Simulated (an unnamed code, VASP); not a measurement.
**ScCuC4N4: VASP beside the unnamed code**

```xyz
10
Lattice="6.0039 0.0000 0.0000 0.0000 6.0039 0.0000 0.0000 0.0000 6.0039" Properties=species:S:1:pos:R:3 pbc="T T T"
Sc    0.0000    0.0000    0.0000
Cu    3.0019    3.0019    3.0019
C     1.1674    1.1674    1.1674
C     1.1674    4.8365    4.8365
C     4.8365    1.1674    4.8365
C     4.8365    4.8365    1.1674
N     1.8429    1.8429    1.8429
N     1.8429    4.1610    4.1610
N     4.1610    1.8429    4.1610
N     4.1610    4.1610    1.8429
```

Alike in both runs: task single point; functional PBE; k mesh 4 × 4 × 4; occupations gaussian, width 0.1 eV; collinear spin.

|  | VASP | unnamed code |
| --- | --- | --- |
| version | VASP 6.6.1 | unnamed code |
| potentials or method | VASP PAW PBE potentials, release 64 (Sc_sv, Cu, C, N) | scalar-relativistic, plane waves, PAW |
| plane-wave cutoff (eV) | 520 | 420 |
| valence electrons in the cell | 58 | 66 |

```csv
,VASP,unnamed code,unnamed code less VASP
gap on the k mesh at the Fermi level (eV),1.98,1.98,-0.001
least direct gap on the mesh (eV),1.98,1.98,-0.001
pressure (GPa),5.5,5.1,-0.46
rms of the force components (eV/Å),1.070,1.162,+0.0921
net moment per atom (μB),0.00,0.00,0.000
```

Atom by atom the forces differ by 0.177 eV/Å (rms over components). VASP's potentials hold 58 valence electrons a cell and the unnamed code's 66, so a difference there can come from the potentials and not from the codes. The unnamed code's warnings: seeded moment not kept.

Noted on VASP's run: the standard files for N, O and F lose accuracy on very short bonds.

Cost of the runs:

|  | VASP | unnamed code |
| --- | --- | --- |
| wall time | not given | 25 s |
| run on | 1 core | 1 thread |
| processor | Intel Xeon 6975P-C (Granite Rapids) | Intel Xeon Platinum 8488C (Sapphire Rapids) |
| launch command | `mpirun -np 1 vasp_std > vasp.out` | `dft run input.yaml --threads 1 --pin off --max-ram 2560MiB --backend cpu --events-out ev --progress --plain --runs-dir out` |

Each time is that of a single run on a host shared with other jobs, which can slow it. A time includes anything else that the run computed. The unnamed code was a development build.
